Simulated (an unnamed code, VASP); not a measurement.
## AlAs in VASP and in the unnamed code

INCAR

```
PREC     = Accurate       # precision mode
ENCUT    = 400            # plane-wave cutoff, eV
EDIFF    = 1E-8           # SCF threshold, eV
ISMEAR   = -1             # smearing method
SIGMA    = 0.05           # smearing width, eV
LREAL    = F              # projectors in reciprocal space
LASPH    = T              # aspherical terms in the spheres
NELM     = 120            # most SCF steps
ALGO     = Normal         # electronic algorithm
ISIF     = 2              # what is computed and relaxed
LWAVE    = F              # write WAVECAR
LCHARG   = F              # write CHGCAR
GGA      = PS             # functional
LEFG     = T            
NBANDS   = 11             # bands
GGA_COMPAT= F
```

The input KPOINTS:

```
regular mesh
0
Gamma
  11 11 11
```

Contents of POSCAR:

```
AlAs
1.0
    0.0000000000      2.8304000000      2.8020960000
    2.8304000000      0.0000000000      2.8020960000
    2.8304000000      2.8304000000      0.0000000000
Al As
1 1
Direct
    0.0000000000      0.0000000000      0.0000000000
    0.7500000000      0.7500000000      0.7500000000
```

Input for the unnamed code:

```yaml
crystal:
  lattice:
    - [0.0, 2.8304, 2.802096]
    - [2.8304, 0.0, 2.802096]
    - [2.8304, 2.8304, 0.0]
  atoms:
    - { symbol: Al, position: [0.0, 0.0, 0.0] }
    - { symbol: As, position: [0.75, 0.75, 0.75] }
kpoints:
  mp_grid: { grid: [11, 11, 11] }
scf:
  occupations: { method: fermi_dirac, width: 0.05 }
hamiltonian:
  xc: pbesol
  pseudopotentials: { kind: all_electron, datasets: crystal }
output:
  forces: true
  stress: true
  eigenvalues: true
  efg: { contact_densities: true }
```

Change from the starting cell: zz strain of -1 %, crystal datasets.

Alike in both runs: task electric field gradients; functional PBEsol; k mesh 11 × 11 × 11; occupations fermi-dirac, width 0.05 eV; no spin polarisation.

```csv
,VASP,unnamed code
version,VASP 6.6.1,unnamed code
potentials or method,"VASP PAW PBE potentials, release 64 (Al, As), cutoff 400 eV","all-electron PAW with datasets made for the crystal, scalar-relativistic"
```

The unnamed code gave:

- pressure (GPa): 1.3
- traceless stress, the component that is largest in VASP (GPa): 0.35
- size of Vzz on the site where it differs most (V/Å²): 2.6

Task: What did VASP give for the same quantities?

Result: Pressure (GPa): 1.6; traceless stress, the component that is largest in VASP (GPa): 0.34; size of Vzz on the site where it differs most (V/Å²): 2.4.

VASP's potentials were made for PBE, not for PBEsol. The unnamed code ran all-electron here, and VASP with PAW potentials.

Cost of the runs:

- unnamed code: 10 s of wall time on 1 thread of an Intel Xeon Platinum 8488C (Sapphire Rapids), started by `dft run input.yaml --threads 1 --pin off --max-ram 3072MiB --backend cpu --events-out ev --progress --plain --runs-dir out`.

Each run was timed once on a host shared with other jobs, which can slow it. A time includes anything else that the run computed. The unnamed code was a development build. These times show the scale of the cost.
